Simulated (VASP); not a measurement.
# TiC in VASP: relaxation of the atoms with LDA

Aim: the relaxation of the atoms of TiC with LDA.

Program: VASP 6.6.1. These are calculated values, not measurements. Logs are shortened: lines on timing, memory, paths and dates and some standing lists are left out, and cuts for length are marked.

### Step 1. The cell of the first run

The cell holds a slab with vacuum, 6 atoms: a = 3.013 Å, b = 3.013 Å, c = 18.261 Å, α = 90.00°, β = 90.00°, γ = 90.00°.

### Step 2. Relaxation of the atoms, LDA

The input, INCAR:

```
SYSTEM = TiC
PREC = Accurate ; ENCUT = 520
EDIFF = 1E-6 ; ISMEAR = 0
SIGMA = 0.1 ; LREAL = .FALSE.
LASPH = .TRUE. ; NELM = 60
ALGO = Normal ; ISIF = 2
LWAVE = .FALSE. ; LCHARG = .FALSE.
LDIPOL = .TRUE. ; IDIPOL = 3
DIPOL = 0.5 0.5 0.500 ; GGA = CA
IBRION = 2 ; NSW = 70
EDIFFG = -0.03
```

The input, KPOINTS:

```
Automatic mesh
0
G
  10 10 1
  0 0 0
```

The input, POSCAR:

```
TiC
1.0
    3.0128564991      0.0000000000      0.0000000000
    0.0000000000      3.0128564991      0.0000000000
    0.0000000000      0.0000000000     18.2608225225
Ti C
3 3
Selective dynamics
Direct
    0.5000000000      0.5000000000      0.3833343209  F F F
    0.0000000000      0.0000000000      0.5000000000  T T T
    0.5000000000      0.5000000000      0.6166656791  T T T
    0.0000000000      0.0000000000      0.3833343209  F F F
    0.5000000000      0.5000000000      0.5000000000  T T T
    0.0000000000      0.0000000000      0.6166656791  T T T
```

Potentials or basis: VASP PAW LDA potentials, release 64 (Ti_sv, C).

Command:

```bash
$ cat potpaw_LDA.64/Ti_sv/POTCAR potpaw_LDA.64/C/POTCAR > POTCAR
$ mpirun -np 1 vasp_std > vasp.out
```

OUTCAR:

```text
SYSTEM = TiC
   PREC = Accurate
   ENCUT = 520
   EDIFF = 1E-6
   ISMEAR = 0
   LREAL = .FALSE.
   LASPH = .TRUE.
   NELM = 60
   ISIF = 2
   GGA = CA
   IBRION = 2
   NSW = 70
   EDIFFG = -0.03

 ion  position               nearest neighbor table
   1  0.500  0.500  0.383-   5 2.13   4 2.13   4 2.13   4 2.13   4 2.13
   2  0.000  0.000  0.500-   4 2.13   6 2.13   5 2.13   5 2.13   5 2.13   5 2.13
   3  0.500  0.500  0.617-   5 2.13   6 2.13   6 2.13   6 2.13   6 2.13
   4  0.000  0.000  0.383-   2 2.13   1 2.13   1 2.13   1 2.13   1 2.13
   5  0.500  0.500  0.500-   1 2.13   3 2.13   2 2.13   2 2.13   2 2.13   2 2.13
   6  0.000  0.000  0.617-   2 2.13   3 2.13   3 2.13   3 2.13   3 2.13

  LATTYP: Found a simple tetragonal cell.
 ALAT       =     3.0128564991
 C/A-ratio  =     6.0609665704

  Lattice vectors:

 A1 = (   3.0128564991,   0.0000000000,   0.0000000000)
 A2 = (   0.0000000000,   3.0128564991,   0.0000000000)
 A3 = (   0.0000000000,   0.0000000000,  18.2608225225)

Analysis of symmetry for initial positions (statically):
=====================================================================
 Subroutine PRICEL returns:
 Original cell was already a primitive cell.

 Routine SETGRP: Setting up the symmetry group for a
 simple tetragonal supercell.

 Subroutine GETGRP returns: Found 16 space group operations
 (whereof 16 operations were pure point group operations)
 out of a pool of 16 trial point group operations.

The static configuration has the point symmetry D_4h.

Analysis of symmetry for dynamics (positions and initial velocities):
=====================================================================
 Subroutine PRICEL returns:
 Original cell was already a primitive cell.

 Routine SETGRP: Setting up the symmetry group for a
 simple tetragonal supercell.

 Subroutine GETGRP returns: Found 16 space group operations
 (whereof 16 operations were pure point group operations)
 out of a pool of 16 trial point group operations.

The dynamic configuration has the point symmetry D_4h.

Analysis of constrained symmetry for selective dynamics:
=====================================================================
 Subroutine PRICEL returns:
 Original cell was already a primitive cell.

 Routine SETGRP: Setting up the symmetry group for a
 simple tetragonal supercell.

 Subroutine GETGRP returns: Found  8 space group operations
 (whereof  8 operations were pure point group operations)
 out of a pool of 16 trial point group operations.

The constrained configuration has the point symmetry C_4v.

 Subroutine INISYM returns: Found  8 space group operations
 (whereof  8 operations are pure point group operations),
 and found     1 'primitive' translations

----------------------------------------------------------------------------------------

                                     Primitive cell

  volume of cell :     165.7590

  direct lattice vectors                    reciprocal lattice vectors
     3.012856499  0.000000000  0.000000000     0.331910929  0.000000000  0.000000000
     0.000000000  3.012856499  0.000000000     0.000000000  0.331910929  0.000000000
     0.000000000  0.000000000 18.260822522     0.000000000  0.000000000  0.054762046

  length of vectors
     3.012856499  3.012856499 18.260822522     0.331910929  0.331910929  0.054762046

  position of ions in fractional coordinates (direct lattice)
     0.500000000  0.500000000  0.383334321
     0.000000000  0.000000000  0.500000000
     0.500000000  0.500000000  0.616665679
     0.000000000  0.000000000  0.383334321
     0.500000000  0.500000000  0.500000000
     0.000000000  0.000000000  0.616665679

  ion indices of the primitive-cell ions
   primitive index   ion index
                 1           1
                 2           2
                 3           3
                 4           4
                 5           5
                 6           6

----------------------------------------------------------------------------------------

 KPOINTS: Automatic mesh

Automatic generation of k-mesh.
 Grid dimensions read from file:
 generate k-points for:   10   10    1

 Generating k-lattice:

  Cartesian coordinates                     Fractional coordinates (reciprocal lattice)
     0.033191093  0.000000000  0.000000000     0.100000000  0.000000000  0.000000000
     0.000000000  0.033191093  0.000000000     0.000000000  0.100000000  0.000000000
     0.000000000  0.000000000  0.054762046     0.000000000  0.000000000  1.000000000

  Length of vectors
     0.033191093  0.033191093  0.054762046

  Shift w.r.t. Gamma in fractional coordinates (k-lattice)
     0.000000000  0.000000000  0.000000000

 Subroutine IBZKPT returns following result:
 ===========================================

 Found     21 irreducible k-points:

 Following reciprocal coordinates:
            Coordinates               Weight
  0.000000  0.000000  0.000000      1.000000
  0.100000  0.000000  0.000000      4.000000
  0.200000  0.000000  0.000000      4.000000
  0.300000  0.000000  0.000000      4.000000
  0.400000  0.000000  0.000000      4.000000
  0.500000  0.000000  0.000000      2.000000
[... 13 lines left out ...]
  0.500000  0.400000  0.000000      4.000000
  0.500000  0.500000  0.000000      1.000000
   k-points           NKPTS =     21   k-points in BZ     NKDIM =     21   number of bands    NBANDS=     28
   number of dos      NEDOS =    301   number of ions     NIONS =      6
   total plane-waves  NPLWV =  80640
   dimension x,y,z NGX =    24 NGY =   24 NGZ =  140
   dimension x,y,z NGXF=    48 NGYF=   48 NGZF=  280
   ions per type =               3   3
   NGX,Y,Z   is equivalent  to a cutoff of  13.24, 13.24, 12.75 a.u.
   NGXF,Y,Z  is equivalent  to a cutoff of  26.49, 26.49, 25.49 a.u.
 SYSTEM =  TiC
   PREC   = accura    normal or accurate (medium, high low for compatibility)
   ISTART =      0    job   : 0-new  1-cont  2-samecut
   ICHARG =      2    charge: 1-file 2-atom 10-const
   ISPIN  =      1    spin polarized calculation?
   LNONCOLLINEAR =      F non collinear calculations
   LSORBIT =      F    spin-orbit coupling
   LASPH  =      T    aspherical Exc in radial PAW
   ENCUT  =  520.0 eV  38.22 Ry    6.18 a.u.   5.60  5.60 33.95*2*pi/ulx,y,z
   NELM   =     60;   NELMIN=  2; NELMDL= -5     # of ELM steps
   EDIFF  = 0.1E-05   stopping-criterion for ELM
   LREAL  =      F    real-space projection
   EDIFFG = -.3E-01   stopping-criterion for IOM
   NSW    =     70    number of steps for IOM
   IBRION =      2    ionic relax: 0-MD 1-quasi-New 2-CG
   NFREE  =      1    steps in history (QN), initial steepest desc. (CG)
   ISIF   =      2    stress and relaxation
   ISYM   =      2    0-nonsym 1-usesym 2-fastsym
   POTIM  = 0.5000    time-step for ionic-motion
   TEBEG  =    0.0;   TEEND  =   0.0 temperature during run
   PSTRESS=    0.0 pullay stress
   NELECT =      48.0000    total number of electrons
   NUPDOWN=      -1.0000    fix difference up-down
   EMIN   =  10.00;   EMAX   =-10.00  energy-range for DOS
   EFERMI =   0.00;   METHOD = LEGACY
   ISMEAR =     0;   SIGMA  =   0.10  broadening in eV -4-tet -1-fermi 0-gaus
   EFERMI_NEDOS =   21; number of points for ismear=-14 and -15
   IALGO  =     38    algorithm
   IMIX   =      4    mixing-type and parameters
     AMIX     =   0.40;   BMIX     =  1.00
     AMIX_MAG =   1.60;   BMIX_MAG =  1.00
  volume/ion in A,a.u.               =      27.63       186.43
  Fermi-wavevector in a.u.,A,eV,Ry     =   1.083086  2.046735 15.960650  1.173075
  Thomas-Fermi vector in A             =   2.219143
   LORBIT       =      0    0 simple, 1 ext, 2 COOP (PROOUT), +10 PAW based schemes
   GGA     = CA    functional components
   LHFCALC =     F    Hartree Fock is set to
   AEXX    =    0.0000 exact exchange contribution
   IVDW    =     0    specifies the selected vdW correction
   LEPSILON=     F    determine dielectric tensor
   LRPA    =     F    only Hartree local field effects (RPA)
 conjugate gradient relaxation of ions
 non-spin polarized calculation
 Gauss-broadening in eV      SIGMA  =   0.10
  energy-cutoff  :      520.00
  volume of cell :      165.76
 maximum number of plane-waves:      4497
 NGX is ok and might be reduce to    24

 dipolmoment           0.000000      0.000000     -0.000001 electrons x Angstroem

--------------------------------------- Ionic step        1  -------------------------------------------

 number of electron      47.9999997 magnetization

 Free energy of the ion-electron system (eV)
  ---------------------------------------------------
  ext. energy  EPLUGINS =         0.00000000
  ---------------------------------------------------
  free energy    TOTEN  =       -59.11646722 eV

  energy without entropy =      -59.11114308  energy(sigma->0) =      -59.11380515

------------------------ aborting loop because EDIFF is reached ----------------------------------------

 vacuum level on the upper side and lower side of the slab       (xc-potential included)        -0.128        -0.127

  FORCE on cell =-STRESS in cart. coord.  units (eV):
  Direction    XX          YY          ZZ          XY          YZ          ZX
  --------------------------------------------------------------------------------------
  -------------------------------------------------------------------------------------
  Total       -4.2757255     -4.2757255     -2.5765369      0.0000000      0.0000000      0.0000000
  in kB      -41.3278841    -41.3278841    -24.9040347      0.0000000      0.0000000      0.0000000
  external PRESSURE =     -35.8532676 kB  Pullay stress =       0.0000000 kB
[... 307 lines left out ...]
--------------------------------------- Ionic step        9  -------------------------------------------

 number of electron      47.9999998 magnetization

 dipolmoment           0.000000      0.000000      0.016330 electrons x Angstroem

 Free energy of the ion-electron system (eV)
  ---------------------------------------------------
  ext. energy  EPLUGINS =         0.00000000
  ---------------------------------------------------
  free energy    TOTEN  =       -59.19153705 eV

  energy without entropy =      -59.18602984  energy(sigma->0) =      -59.18878345

 E-fermi :   0.4355     XC(G=0):  -5.6208

 val. band max:        0.4095484190   @ k =   0.4000   0.4000   0.0000
 cond. band min:       0.6852411435   @ k =   0.4000   0.3000   0.0000
 fundamental gap:      0.2756927245
 Fermi energy:         0.4355437227

 k-point     1 :       0.0000    0.0000    0.0000
  band No.  band energies     occupation
      1     -55.2073      2.00000
      2     -55.1237      2.00000
      3     -55.0490      2.00000
      4     -32.1422      2.00000
      5     -31.9993      2.00000
      6     -31.7154      2.00000
[... 640 lines left out ...]
     27       2.9479      0.00000
     28       2.9479      0.00000

------------------------ aborting loop because EDIFF is reached ----------------------------------------

 vacuum level on the upper side and lower side of the slab       (xc-potential included)         0.149        -0.167

  FORCE on cell =-STRESS in cart. coord.  units (eV):
  Direction    XX          YY          ZZ          XY          YZ          ZX
  --------------------------------------------------------------------------------------
  -------------------------------------------------------------------------------------
  Total       -3.6229823     -3.6229823     -0.1089386      0.0000000      0.0000000      0.0000000
  in kB      -35.0186637    -35.0186637     -1.0529680      0.0000000      0.0000000      0.0000000
  external PRESSURE =     -23.6967651 kB  Pullay stress =       0.0000000 kB
[... 21 lines left out ...]
  FREE ENERGIE OF THE ION-ELECTRON SYSTEM (eV)
  ---------------------------------------------------
  free  energy   TOTEN  =       -59.1915370549 eV

  energy  without entropy=      -59.1860298450  energy(sigma->0) =      -59.18878345

 reached required accuracy - stopping structural energy minimisation

 vacuum level on the upper side and lower side of the slab         5.172         4.846
```

Wall time 5.2 min (1 thread of Intel Xeon 6975P-C (Granite Rapids), shared host); peak memory 0.26 GiB.

What came out:

- Free energy: -59.1915 eV
- Energy gained by relaxing: 12.5 meV/atom
- Ionic steps: 9
- Band gap on the k mesh: zero (bands 24 and 25 overlap by 0.66 eV)

The path:
| step | energy change (eV) | largest force on free atoms (eV/Å) | pressure (GPa) |
| --- | --- | --- | --- |
| 1 | 0.0000 | 1.3943 | -3.59 |
| 2 | -0.0593 | 0.3576 | -3.17 |
| 3 | -0.0596 | 0.3304 | -3.19 |
| 4 | -0.0645 | 0.1369 | -3.13 |
| 5 | -0.0666 | 0.1791 | -3.04 |
| 6 | -0.0703 | 0.1736 | -2.87 |
| 7 | -0.0726 | 0.1691 | -2.61 |
| 8 | -0.0749 | 0.0473 | -2.43 |
| 9 | -0.0751 | 0.0202 | -2.37 |

Final structure:
```cif
data_structure
_symmetry_space_group_name_H-M 'P 1'
_symmetry_Int_Tables_number 1
_cell_length_a 3.0129
_cell_length_b 3.0129
_cell_length_c 18.2608
_cell_angle_alpha 90.000
_cell_angle_beta 90.000
_cell_angle_gamma 90.000
_cell_volume 165.76
loop_
_atom_site_label
_atom_site_type_symbol
_atom_site_fract_x
_atom_site_fract_y
_atom_site_fract_z
_atom_site_occupancy
Ti1 Ti 0.50000 0.50000 0.38333 1
Ti2 Ti 0.00000 0.00000 0.49798 1
Ti3 Ti 0.50000 0.50000 0.61040 1
C1 C 0.00000 0.00000 0.38333 1
C2 C 0.50000 0.50000 0.49730 1
C3 C 0.00000 0.00000 0.61561 1
```

The gap in the log of VASP goes by the Fermi energy; the results here count the filled bands.